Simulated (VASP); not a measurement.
# Eu (Cmcm) in VASP: single point with LDA

Aim: the single point of Eu with LDA.

Program: VASP 6.6.1. These are calculated values, not measurements. Logs are shortened: lines on timing, memory, paths and dates and some standing lists are left out, and cuts for length are marked.

**1. The cell of the first run**

It takes space group Cmcm (No. 63, orthorhombic). The conventional cell has a = 3.994 Å, b = 6.959 Å, c = 6.341 Å, α = 90.00°, β = 90.00°, γ = 90.00°. Eu (site symmetry m2m) has 12 Eu at 3.90 to 4.01 Å within 5.1 Å.

**2. Single point, LDA, collinear spin, antiferromagnetic start**

Contents of INCAR:

```
SYSTEM = Eu
PREC = Accurate
ENCUT = 520
EDIFF = 1E-7
ISMEAR = -1
SIGMA = 0.08
LREAL = .FALSE.
LASPH = .TRUE.
NELM = 150
ALGO = Normal
ISIF = 2
LWAVE = .FALSE.
LCHARG = .TRUE.
ISPIN = 2
MAGMOM = 7 -7
LORBIT = 11
LMAXMIX = 6
GGA = CA
LELF = .TRUE.
LVHAR = .TRUE.
NBANDS = 28
```

Contents of KPOINTS:

```
regular mesh
0
G
  10 10 5
  0 0 0
```

Contents of POSCAR:

```
Eu
1.0
    1.9970665100     -3.4797093800      0.0000000000
    1.9970665100      3.4797093800      0.0000000000
    0.0000000000      0.0000000000      6.3407250500
Eu
2
Direct
    0.8368671400      0.1631328600      0.7500000000
    0.1631328600      0.8368671400      0.2500000000
```

Potentials or basis: VASP PAW PBE potentials, release 64 (Eu).

Launch:

```sh
> cat potpaw_PBE.64/Eu/POTCAR > POTCAR
> mpirun -np 1 vasp_std > vasp.out
```

OUTCAR:

```text
SYSTEM = Eu
   PREC = Accurate
   ENCUT = 520
   EDIFF = 1E-7
   ISMEAR = -1
   LREAL = .FALSE.
   LASPH = .TRUE.
   NELM = 150
   ISIF = 2
   ISPIN = 2
   LORBIT = 11
   GGA = CA

 ion  position               nearest neighbor table
   1  0.837  0.163  0.750-
   2  0.163  0.837  0.250-

  LATTYP: Found a base centered orthorhombic cell.
 ALAT       =     3.9941330200
 B/A-ratio  =     1.7424103617
 C/A-ratio  =     1.5875097345

  Lattice vectors:

 A1 = (   1.9970665100,  -3.4797093800,   0.0000000000)
 A2 = (   1.9970665100,   3.4797093800,   0.0000000000)
 A3 = (   0.0000000000,   0.0000000000,   6.3407250500)

Analysis of symmetry for initial positions (statically):
=====================================================================
 Subroutine PRICEL returns:
 Original cell was already a primitive cell.

 Routine SETGRP: Setting up the symmetry group for a
 base centered orthorhombic supercell.

 Subroutine GETGRP returns: Found  8 space group operations
 (whereof  4 operations were pure point group operations)
 out of a pool of  8 trial point group operations.

The static configuration has the point symmetry C_2h.
 The point group associated with its full space group is D_2h.

Analysis of symmetry for dynamics (positions and initial velocities):
=====================================================================
 Subroutine PRICEL returns:
 Original cell was already a primitive cell.

 Routine SETGRP: Setting up the symmetry group for a
 base centered orthorhombic supercell.

 Subroutine GETGRP returns: Found  8 space group operations
 (whereof  4 operations were pure point group operations)
 out of a pool of  8 trial point group operations.

The dynamic configuration has the point symmetry C_2h.
 The point group associated with its full space group is D_2h.

Analysis of structural, dynamic, and magnetic symmetry:
=====================================================================
 Subroutine PRICEL returns:
 Original cell was already a primitive cell.

 Routine SETGRP: Setting up the symmetry group for a
 base centered orthorhombic supercell.

 Subroutine GETGRP returns: Found  8 space group operations
 (whereof  4 operations were pure point group operations)
 out of a pool of  8 trial point group operations.

The overall configuration has the point symmetry C_2h.
 The point group associated with its full space group is D_2h.

 Subroutine INISYM returns: Found  8 space group operations
 (whereof  4 operations are pure point group operations),
 and found     1 'primitive' translations

----------------------------------------------------------------------------------------

                                     Primitive cell

  volume of cell :      88.1261

  direct lattice vectors                    reciprocal lattice vectors
     1.997066510 -3.479709380  0.000000000     0.250367225 -0.143690161  0.000000000
     1.997066510  3.479709380  0.000000000     0.250367225  0.143690161  0.000000000
     0.000000000  0.000000000  6.340725050     0.000000000  0.000000000  0.157710671

  length of vectors
     4.012063311  4.012063311  6.340725050     0.288670417  0.288670417  0.157710671

  position of ions in fractional coordinates (direct lattice)
     0.836867140  0.163132860  0.750000000
     0.163132860  0.836867140  0.250000000

  ion indices of the primitive-cell ions
   primitive index   ion index
                 1           1
                 2           2

----------------------------------------------------------------------------------------

 KPOINTS: regular mesh

Automatic generation of k-mesh.
 Grid dimensions read from file:
 generate k-points for:   10   10    5

 Generating k-lattice:

  Cartesian coordinates                     Fractional coordinates (reciprocal lattice)
     0.025036722 -0.014369016  0.000000000     0.100000000  0.000000000  0.000000000
     0.025036722  0.014369016  0.000000000     0.000000000  0.100000000  0.000000000
     0.000000000  0.000000000  0.031542134     0.000000000  0.000000000  0.200000000

  Length of vectors
     0.028867042  0.028867042  0.031542134

  Shift w.r.t. Gamma in fractional coordinates (k-lattice)
     0.000000000  0.000000000  0.000000000

 Subroutine IBZKPT returns following result:
 ===========================================

 Found     93 irreducible k-points:

 Following reciprocal coordinates:
            Coordinates               Weight
  0.000000  0.000000  0.000000      1.000000
  0.100000 -0.000000  0.000000      4.000000
  0.200000 -0.000000  0.000000      4.000000
  0.300000  0.000000  0.000000      4.000000
  0.400000 -0.000000  0.000000      4.000000
  0.500000  0.000000  0.000000      2.000000
[... 16 lines left out ...]
  0.300000  0.300000  0.000000      2.000000
  0.400000  0.300000  0.000000      4.000000
 [... further k-points ...]
   k-points           NKPTS =     93   k-points in BZ     NKDIM =     93   number of bands    NBANDS=     28
   number of dos      NEDOS =    301   number of ions     NIONS =      2
   total plane-waves  NPLWV =  43200
   dimension x,y,z NGX =    30 NGY =   30 NGZ =   48
   dimension x,y,z NGXF=    60 NGYF=   60 NGZF=   96
   ions per type =               2
   NGX,Y,Z   is equivalent  to a cutoff of  12.43, 12.43, 12.59 a.u.
   NGXF,Y,Z  is equivalent  to a cutoff of  24.86, 24.86, 25.17 a.u.
 SYSTEM =  Eu
   PREC   = accura    normal or accurate (medium, high low for compatibility)
   ISTART =      0    job   : 0-new  1-cont  2-samecut
   ICHARG =      2    charge: 1-file 2-atom 10-const
   ISPIN  =      2    spin polarized calculation?
   LNONCOLLINEAR =      F non collinear calculations
   LSORBIT =      F    spin-orbit coupling
   LASPH  =      T    aspherical Exc in radial PAW
   ENCUT  =  520.0 eV  38.22 Ry    6.18 a.u.   7.46  7.46 11.79*2*pi/ulx,y,z
   NELM   =    150;   NELMIN=  2; NELMDL= -5     # of ELM steps
   EDIFF  = 0.1E-06   stopping-criterion for ELM
   LREAL  =      F    real-space projection
   EDIFFG = 0.1E-05   stopping-criterion for IOM
   NSW    =      0    number of steps for IOM
   IBRION =     -1    ionic relax: 0-MD 1-quasi-New 2-CG
   NFREE  =      0    steps in history (QN), initial steepest desc. (CG)
   ISIF   =      2    stress and relaxation
   ISYM   =      2    0-nonsym 1-usesym 2-fastsym
   POTIM  = 0.5000    time-step for ionic-motion
   TEBEG  =    0.0;   TEEND  =   0.0 temperature during run
   PSTRESS=    0.0 pullay stress
   NELECT =      34.0000    total number of electrons
   NUPDOWN=      -1.0000    fix difference up-down
   EMIN   =  10.00;   EMAX   =-10.00  energy-range for DOS
   EFERMI =   0.00;   METHOD = LEGACY
   ISMEAR =    -1;   SIGMA  =   0.08  broadening in eV -4-tet -1-fermi 0-gaus
   EFERMI_NEDOS =   21; number of points for ismear=-14 and -15
   IALGO  =     38    algorithm
   IMIX   =      4    mixing-type and parameters
     AMIX     =   0.40;   BMIX     =  1.00
     AMIX_MAG =   1.60;   BMIX_MAG =  1.00
  volume/ion in A,a.u.               =      44.06       297.35
  Fermi-wavevector in a.u.,A,eV,Ry     =   1.191790  2.252156 19.325211  1.420363
  Thomas-Fermi vector in A             =   2.327843
   LORBIT       =     11    0 simple, 1 ext, 2 COOP (PROOUT), +10 PAW based schemes
   GGA     = CA    functional components
   LHFCALC =     F    Hartree Fock is set to
   AEXX    =    0.0000 exact exchange contribution
   IVDW    =     0    specifies the selected vdW correction
   LEPSILON=     F    determine dielectric tensor
   LRPA    =     F    only Hartree local field effects (RPA)
 spin polarized calculation
  energy-cutoff  :      520.00
  volume of cell :       88.13
 maximum number of plane-waves:      2402
 NGX is ok and might be reduce to    30

 number of electron      33.9999996 magnetization       0.0000000

 number of electron      33.9999996 magnetization      -0.0000000

 Free energy of the ion-electron system (eV)
  ---------------------------------------------------
  ext. energy  EPLUGINS =         0.00000000
  ---------------------------------------------------
  free energy    TOTEN  =       -22.55992526 eV

  energy without entropy =      -22.45201816  energy(sigma->0) =      -22.50597171

 E-fermi :   1.6260     XC(G=0):  -8.9233

 val. band max:        1.6227222157   @ k =   0.3000   0.3000   0.0000
 cond. band min:       1.6303245237   @ k =   0.4000   0.3000   0.0000
 fundamental gap:      0.0076023080
 Fermi energy:         1.6259649713

 spin component 1

 k-point     1 :       0.0000    0.0000    0.0000
  band No.  band energies     occupation
      1     -39.7214      1.00000
      2     -36.9033      1.00000
      3     -18.6731      1.00000
      4     -18.5039      1.00000
      5     -18.4996      1.00000
      6     -16.5413      1.00000
[... 20 lines left out ...]
     27       5.4824      0.00000
     28       5.6804      0.00000

 k-point     2 :       0.1000   -0.0000    0.0000
  band No.  band energies     occupation
      1     -39.7199      1.00000
      2     -36.9014      1.00000
      3     -18.6677      1.00000
      4     -18.5272      1.00000
      5     -18.5090      1.00000
      6     -16.5390      1.00000
[... 20 lines left out ...]
     27       5.4942      0.00000
     28       5.6676      0.00000

 k-point     3 :       0.2000   -0.0000    0.0000
  band No.  band energies     occupation
      1     -39.7159      1.00000
      2     -36.8964      1.00000
      3     -18.6534      1.00000
      4     -18.5955      1.00000
      5     -18.5257      1.00000
      6     -16.5331      1.00000
[... 616 lines left out ...]
      3     -18.7132      1.00000
      4     -18.6611      1.00000
      5     -18.6100      1.00000
      6     -16.6204      1.00000
[... 20 lines left out ...]
     27       5.6499      0.00000
     28       5.6874      0.00000

 k-point    24 :       0.4000    0.3000    0.0000
  band No.  band energies     occupation
      1     -39.7041      1.00000
      2     -36.8812      1.00000
      3     -18.7109      1.00000
      4     -18.6616      1.00000
      5     -18.6100      1.00000
      6     -16.6181      1.00000
[... 20 lines left out ...]
     27       5.6524      0.00000
     28       5.6746      0.00000

 [... further k-points ...]

 spin component 2

 k-point     1 :       0.0000    0.0000    0.0000
  band No.  band energies     occupation
      1     -39.7214      1.00000
      2     -36.9033      1.00000
      3     -18.6731      1.00000
      4     -18.5039      1.00000
      5     -18.4996      1.00000
      6     -16.5413      1.00000
[... 20 lines left out ...]
     27       5.4813      0.00000
     28       5.6987      0.00000

 k-point     2 :       0.1000   -0.0000    0.0000
  band No.  band energies     occupation
      1     -39.7199      1.00000
      2     -36.9014      1.00000
      3     -18.6677      1.00000
      4     -18.5272      1.00000
      5     -18.5090      1.00000
      6     -16.5390      1.00000
[... 20 lines left out ...]
     27       5.4950      0.00000
     28       5.6871      0.00000

 k-point     3 :       0.2000   -0.0000    0.0000
  band No.  band energies     occupation
      1     -39.7159      1.00000
      2     -36.8964      1.00000
      3     -18.6534      1.00000
      4     -18.5955      1.00000
      5     -18.5257      1.00000
      6     -16.5331      1.00000
[... 616 lines left out ...]
      3     -18.7132      1.00000
      4     -18.6611      1.00000
      5     -18.6100      1.00000
      6     -16.6204      1.00000
[... 20 lines left out ...]
     27       5.6499      0.00000
     28       5.6753      0.00000

 k-point    24 :       0.4000    0.3000    0.0000
  band No.  band energies     occupation
      1     -39.7041      1.00000
      2     -36.8812      1.00000
      3     -18.7109      1.00000
      4     -18.6616      1.00000
      5     -18.6100      1.00000
      6     -16.6181      1.00000
[... 20 lines left out ...]
     27       5.6494      0.00000
     28       5.6727      0.00000

 [... further k-points ...]

------------------------ aborting loop because EDIFF is reached ----------------------------------------

  FORCE on cell =-STRESS in cart. coord.  units (eV):
  Direction    XX          YY          ZZ          XY          YZ          ZX
  --------------------------------------------------------------------------------------
  -------------------------------------------------------------------------------------
  Total       -2.1358322     -2.0800686     -1.1787598      0.0000000      0.0000000      0.0000000
  in kB      -38.8305271    -37.8167170    -21.4304596      0.0000000      0.0000000      0.0000000
  external PRESSURE =     -32.6925679 kB  Pullay stress =       0.0000000 kB

 VOLUME and BASIS-vectors are now :
 -----------------------------------------------------------------------------
  energy-cutoff  :      520.00
  volume of cell :       88.13
      direct lattice vectors                 reciprocal lattice vectors
     1.997066510 -3.479709380  0.000000000     0.250367225 -0.143690161  0.000000000
     1.997066510  3.479709380  0.000000000     0.250367225  0.143690161  0.000000000
     0.000000000  0.000000000  6.340725050     0.000000000  0.000000000  0.157710671

 POSITION                                       TOTAL-FORCE (eV/Angst)
 -----------------------------------------------------------------------------------
      1.99707     -2.34440      4.75554         0.000000      0.012463     -0.000000
      1.99707      2.34440      1.58518         0.000000     -0.012463      0.000000
 -----------------------------------------------------------------------------------
    total drift:                                0.000000     -0.000000     -0.000000

  FREE ENERGIE OF THE ION-ELECTRON SYSTEM (eV)
  ---------------------------------------------------
  free  energy   TOTEN  =       -22.5599252628 eV

  energy  without entropy=      -22.4520181617  energy(sigma->0) =      -22.50597171

 total charge

# of ion       s       p       d       f       tot
--------------------------------------------------
    1        2.082   5.652   0.287   6.644  14.665
    2        2.082   5.652   0.287   6.644  14.665
--------------------------------------------------
tot          4.164  11.303   0.574  13.289  29.329

 magnetization (x)

# of ion       s       p       d       f       tot
--------------------------------------------------
    1        0.002  -0.082   0.091   6.639   6.650
    2       -0.002   0.082  -0.091  -6.639  -6.650
--------------------------------------------------
tot          0.000   0.000   0.000   0.000   0.000
```

Wall time 14 min (1 thread of Intel Xeon 8481C, shared host); peak memory 0.44 GiB.

What came out:

```
Free energy                                           : -22.5599 eV
Pressure                                              : -3.3 GPa
Largest force                                         : 0.012 eV/Å
Band gap on the k mesh                                : zero (filled and empty bands overlap)
Net moment                                            : 0.00 μB per cell
Site moments                                          : Eu +6.65, -6.65 μB
Valence electrons inside the program's atomic spheres : Eu 14.66
```

Forces on the atoms (eV/Å):
```
Eu   0.000  0.012  0.000
Eu   0.000 -0.012  0.000
```

Stress tensor (GPa, compression positive):
```
-3.88  0.00  0.00
 0.00 -3.78  0.00
 0.00  0.00 -2.14
```

Caveat: the cell stands under tension; the antiferromagnetic order is the one typed at the start, and another may lie lower; the PAW data sets were made with another functional, which shifts forces and pressure a little; spin-orbit coupling is left out, which moves the levels of the heavy elements; semilocal functionals describe open f shells poorly, which spoils levels, moments and volumes.
